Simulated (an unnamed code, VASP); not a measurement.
Two plane-wave programs on BAsI6

```
CELL_PARAMETERS angstrom
0.00000 5.41785 5.41785
5.41785 0.00000 5.41785
5.41785 5.41785 0.00000
ATOMIC_POSITIONS crystal
B 0.50000 0.50000 0.50000
As 0.00000 0.00000 0.00000
I 0.73910 0.26090 0.26090
I 0.26090 0.73910 0.73910
I 0.26090 0.73910 0.26090
I 0.73910 0.26090 0.73910
I 0.26090 0.26090 0.73910
I 0.73910 0.73910 0.26090
```

Alike in both runs: task single point; functional r2SCAN; dispersion rVV10; k mesh 6 × 6 × 6; occupations fermi-dirac, width 0.03 eV; no spin polarisation.

|  | VASP | unnamed code |
| --- | --- | --- |
| version | VASP 6.6.1 | unnamed code |
| potentials or method | VASP PAW PBE potentials, release 64 (B, As, I) | plane waves, PAW |
| plane-wave cutoff (eV) | 520 | 500 |
| valence electrons in the cell | 50 | 120 |

VASP gave:

```
pressure (GPa) : 0.1
```

Task: What did the unnamed code give for the same quantities?

Result: Pressure (GPa): 0.0.

VASP's potentials were made for PBE, not for r2SCAN. VASP's potentials hold 50 valence electrons a cell and the unnamed code's 120, so a difference there can come from the potentials and not from the codes.

Neither program's run includes spin-orbit coupling.

How long it took:

- unnamed code: 26 s of wall time on 4 threads of an Arm Neoverse V1, started by `dft run input.yaml --threads 4 --pin off --max-ram 4608MiB --backend cpu --events-out ev --progress --plain --runs-dir out`.

Each time is that of a single run on a host shared with other jobs, which can slow it. A time includes anything else that the run computed. The unnamed code was a development build. These times show the scale of the cost.
